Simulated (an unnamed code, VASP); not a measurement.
# LiNbO3 in VASP and in the unnamed code

```
CELL_PARAMETERS angstrom
2.61156 1.50778 4.59827
-2.61156 1.50778 4.59827
0.00000 -3.01557 4.59827
ATOMIC_POSITIONS crystal
Li 0.25000 0.25000 0.25000
Li 0.75000 0.75000 0.75000
Nb 0.00000 0.00000 0.00000
Nb 0.50000 0.50000 0.50000
O 0.13038 0.36962 0.75000
O 0.75000 0.13038 0.36962
O 0.36962 0.75000 0.13038
O 0.86962 0.63038 0.25000
O 0.25000 0.86962 0.63038
O 0.63038 0.25000 0.86962
```

Alike in both runs: functional PBE; k mesh 6 × 6 × 6; occupations gaussian, width 0.02 eV; no spin polarisation.

The unnamed code relaxed the structure, and its values are those at the end. VASP's run is a single point on that final structure, the one shown.

```csv
,VASP,unnamed code
version,VASP 6.6.1,unnamed code
potentials or method,"VASP PAW PBE potentials, release 64 (Li_sv, Nb_sv, O)","scalar-relativistic, plane waves, PAW"
plane-wave cutoff (eV),520,420
valence electrons in the cell,68,68
```

The unnamed code gave:

```
gap on the k mesh at the Fermi level (eV) : 2.51
least direct gap on the mesh (eV)         : 2.63
rms of the force components (eV/Å)        : 0.000
```

Q: What did VASP give for the same quantities?

A: gap on the k mesh at the Fermi level (eV): 2.49; least direct gap on the mesh (eV): 2.61; rms of the force components (eV/Å): 0.008.

Noted on VASP's run: the cutoff is under 1.25 times that of the potentials, so the pressure is a little rough.

Time and hardware:

- unnamed code: 36 s of wall time on 2 threads of an AMD EPYC 7R43 (Zen 3), started by `dft run input.yaml --threads 2 --pin off --max-ram 5120MiB --backend cpu --events-out ev --progress --plain --runs-dir out`.

Each time is that of a single run on a shared host, so it is rough. The unnamed code's time covers its whole relaxation, of 8 steps. The unnamed code was a development build.
